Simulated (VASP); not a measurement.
InAs (sol): single point with PBEsol

Crystal: InAs (sol).

```xyz
2
Lattice="-0.0155 3.0288 3.0602 3.0288 -0.0155 3.0602 3.0133 3.0133 0.0000" Properties=species:S:1:pos:R:3 pbc="T T T"
In    0.0000    0.0000   -0.0054
As    1.5066    1.5066    1.5355
```

This cell differs from its parent crystal: strained cell.

```yaml
Program: VASP 6.6.1
Task: single point
Functional: PBEsol
Potentials_or_basis: VASP PAW PBE potentials, release 64 (In_d, As)
Cutoff: 500 eV
k_mesh: 10 × 10 × 10
Occupations: gaussian, width 0.1 eV
Spin: no spin polarisation
Dipole_correction: no
Further_INCAR_settings: ALGO = Normal; EDIFF = 1e-06; NBANDS = 16
```

* Pressure: 0.3 GPa

Stress tensor (GPa, compression positive):
```
0.45 0.36 0.00
0.36 0.45 0.00
0.00 0.00 0.09
```

Levels at points of the mesh, in eV from the Fermi level:
| k point | band 7 | band 8 | band 9 | band 10 | band 11 | band 12 |
| --- | --- | --- | --- | --- | --- | --- |
| (0.00, 0.00, 0.00) | -0.42 | -0.09 | -0.07 | 0.00 | 3.74 | 3.81 |
| (0.50, 0.00, 0.00) | -5.80 | -1.06 | -0.96 | 0.83 | 4.55 | 4.62 |
| (0.50, 0.50, 0.00) | -5.91 | -2.36 | -2.25 | 1.43 | 2.00 | 8.86 |
| (0.00, 0.00, 0.50) | -5.78 | -1.06 | -1.03 | 0.75 | 4.51 | 4.56 |
| (0.50, 0.00, 0.50) | -5.85 | -2.37 | -2.36 | 1.40 | 1.90 | 8.91 |

Wall time 2.9 min on 1 thread of Intel Xeon 8259CL, with other jobs on the host, peak memory 0.29 GiB.

Caveat: the cell differs from its parent crystal (strained cell); the PAW data sets were made with another functional, which shifts forces and pressure a little; spin-orbit coupling is left out, which moves the levels of the heavy elements.
